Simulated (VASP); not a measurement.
Write the native input for VASP 6.6.1 that does the following.

```yaml
Task: single point
Functional: PBE
Potentials_or_basis: VASP PAW PBE potentials, release 64 (Mn_pv, O)
Cutoff: 520 eV
k_mesh: 9 × 9 × 5
Occupations: fermi-dirac, width 0.05 eV
Spin: no spin polarisation
Hubbard_terms: Mn d U = 4.0 eV
Dipole_correction: no
Further_INCAR_settings: ALGO = Normal; EDIFF = 1e-06; NBANDS = 27
```

The structure of MnO lies in POSCAR:

```
MnO
1.0
    3.3717000000      0.0000000000      0.0000000000
   -1.6858500000      2.9199778500      0.0000000000
    0.0000000000      0.0000000000      5.3855000000
Mn O
2 2
Direct
    0.3333333300      0.6666666700      0.0109600000
    0.6666666700      0.3333333300      0.5109600000
    0.3333333300      0.6666666700      0.3754700000
    0.6666666700      0.3333333300      0.8754700000
```

The input as run:

INCAR

```
PREC     = Accurate       # precision mode
ENCUT    = 520            # plane-wave cutoff, eV
EDIFF    = 1E-6           # SCF threshold, eV
ISMEAR   = -1             # smearing method
SIGMA    = 0.05           # smearing width, eV
LREAL    = F              # projectors in reciprocal space
LASPH    = T              # aspherical terms in the spheres
NELM     = 150            # most SCF steps
ALGO     = Normal         # electronic algorithm
ISIF     = 2              # what is computed and relaxed
LWAVE    = F              # write WAVECAR
LCHARG   = F              # write CHGCAR
LMAXMIX  = 4              # l up to which the mixer works
LDAU     = T              # DFT+U
LDAUTYPE = 2            
LDAUL    = 2 -1           # shell
LDAUU    = 4 0            # U, eV
LDAUJ    = 0 0          
LDAUPRINT= 1            
GGA      = PE             # functional
NBANDS   = 27             # bands
```

KPOINTS

```
Automatic mesh
0
Gamma
  9 9 5
```

Potentials or basis: VASP PAW PBE potentials, release 64 (Mn_pv, O).

Command:

```bash
$ cat potpaw_PBE.64/Mn_pv/POTCAR potpaw_PBE.64/O/POTCAR > POTCAR
$ mpirun -np 1 vasp_std > vasp.out
```

It gave:

```yaml
Pressure: -19.3 GPa
Largest_force: 0.984 eV/Å
Band_gap_on_the_k_mesh: zero (bands 19 and 20 overlap by 0.84 eV)
```

Caveat: the stress differs along the axes, from -24 to -10 GPa; the run has no spin polarisation; U without spin polarisation on a metal has little footing.

Wall time 32 s on 1 thread of Intel(R) Xeon(R) 6975P-C (Granite Rapids), with other jobs on the host, peak memory 0.19 GiB.
